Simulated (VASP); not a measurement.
Wanted: the native input for a VASP 6.6.1 run.

* Task: single point
* Functional: PBE
* Potentials or basis: VASP PAW PBE potentials, release 64 (Hg, Te)
* Cutoff: 500 eV
* k mesh: 12 × 12 × 12
* Occupations: gaussian, width 0.1 eV
* Spin: no spin polarisation
* Dipole correction: no
* Further INCAR settings: ALGO = Normal; EDIFF = 1e-06; NBANDS = 16

The structure of HgTe lies in POSCAR:

```
HgTe
1.0
    0.0000000000      3.3254362891      3.3254362891
    3.3254362891      0.0000000000      3.3254362891
    3.3254362891      3.3254362891      0.0000000000
Hg Te
1 1
Direct
    0.0000000000      0.0000000000      0.0000000000
    0.2500000000      0.2500000000      0.2500000000
```

The input as run:

INCAR

```
PREC     = Accurate       # precision mode
ENCUT    = 500            # plane-wave cutoff, eV
EDIFF    = 1E-6           # SCF threshold, eV
ISMEAR   = 0              # smearing method
SIGMA    = 0.1            # smearing width, eV
LREAL    = F              # projectors in reciprocal space
LASPH    = T              # aspherical terms in the spheres
NELM     = 120            # most SCF steps
ALGO     = Normal         # electronic algorithm
ISIF     = 2              # what is computed and relaxed
LWAVE    = F              # write WAVECAR
LCHARG   = F              # write CHGCAR
GGA      = PE             # functional
NBANDS   = 16             # bands
GGA_COMPAT= F
```

KPOINTS

```
regular mesh
0
Gamma
  12 12 12
```

Potentials or basis: VASP PAW PBE potentials, release 64 (Hg, Te).

The run is started by

```bash
$ cat potpaw_PBE.64/Hg/POTCAR potpaw_PBE.64/Te/POTCAR > POTCAR
$ mpirun -np 1 vasp_std > vasp.out
```

Results of the run:

```json
{
  "Pressure": "0.0 GPa",
  "Band gap on the k mesh": "zero (filled and empty bands touch)"
}
```

Caveat: semilocal functionals underestimate gaps, and a narrow one can read as zero; spin-orbit coupling is left out, which moves the levels of the heavy elements.

It took 43 s on 1 thread of Intel(R) Xeon(R) Processor (Emerald Rapids) (shared host), peak memory 0.26 GiB.
